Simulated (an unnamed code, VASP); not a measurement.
One calculation of InSb, two programs

Contents of POSCAR:

```
InSb
1.0
   -0.0706465738      3.2744566987      3.2744566987
    3.2744566987     -0.0706465738      3.2744566987
    3.2744566987      3.2744566987     -0.0706465738
In Sb
1 1
Direct
   -0.0017618788     -0.0017618788     -0.0017618788
    0.2517618788      0.2517618788      0.2517618788
```

File INCAR.step1:

```
ALGO = Normal
EDIFF = 1E-5
ENCUT = 520
GGA = PE
ISIF = 2
ISMEAR = 0
LASPH = True
LREAL = False
LWAVE = True
NBANDS = 16
NELM = 80
PREC = Accurate
SIGMA = 0.01
```

Contents of INCAR.step2:

```
ALGO = Normal
EDIFF = 1E-6
ENCUT = 520
GGA = PE
HFSCREEN = 0.2079
ISIF = 2
ISMEAR = 0
ISTART = 1
LASPH = True
LCHARG = True
LELF = True
LHFCALC = True
LREAL = False
LVHAR = True
LWAVE = False
NBANDS = 16
NELM = 80
PREC = Accurate
PRECFOCK = Normal
SIGMA = 0.01
```

KPOINTS

```
k-points
0
Gamma
  4 4 4
```

Input for the unnamed code:

```yaml
crystal:
  lattice:
    - [-0.0706465738, 3.2744566987, 3.2744566987]
    - [3.2744566987, -0.0706465738, 3.2744566987]
    - [3.2744566987, 3.2744566987, -0.0706465738]
  atoms:
    - { symbol: In, position: [-0.0017618788, -0.0017618788, -0.0017618788] }
    - { symbol: Sb, position: [0.2517618788, 0.2517618788, 0.2517618788] }
kpoints:
  mp_grid: { grid: [4, 4, 4] }
  band_path:
    path:
      - [0.0, 0.0, 0.0]
      - [-0.5, -0.5, 0.0]
      - [-0.375, -0.375, 0.25]
      - [-0.375, 0.0, 0.375]
      - [0.0, 0.0, 0.5]
      - [-0.5, -0.25, 0.25]
    npoints: 1
hamiltonian:
  xc: hse06
scf:
  occupations: { method: fixed }
  n_extra_bands: 4
output:
  forces: true
  stress: true
  eigenvalues: true
```

Change from the starting cell: epitaxial_111 strain +2.0%.

Alike in both runs: task single point; functional HSE06; k mesh 4 × 4 × 4; no spin polarisation.

|  | VASP | unnamed code |
| --- | --- | --- |
| version | VASP 6.6.1 | unnamed code |
| potentials or method | VASP PAW PBE potentials, release 64 (In_d, Sb) | plane waves, PAW |
| plane-wave cutoff (eV) | 520 | 420 |
| occupations | gaussian, width 0.01 eV | fixed |
| valence electrons in the cell | 18 | 28 |

The unnamed code gave:

| Property | Result |
| --- | --- |
| gap on the k mesh at the Fermi level (eV) | 0.24 |
| pressure (GPa) | -0.9 |
| traceless stress, the component that is largest in VASP (GPa) | 0.47 |
| rms of the force components (eV/Å) | 0.013 |

Question: What did VASP give for the same quantities?

Answer: gap on the k mesh at the Fermi level (eV): 0.23; pressure (GPa): -1.4; traceless stress, the component that is largest in VASP (GPa): 0.47; rms of the force components (eV/Å): 0.008.

Atom by atom the forces differ by 0.006 eV/Å (rms over components). VASP's potentials hold 18 valence electrons a cell and the unnamed code's 28, so a difference there can come from the potentials and not from the codes. The unnamed code's warnings: stress exchange threshold loose, stress scf threshold loose.

Neither program's run includes spin-orbit coupling.
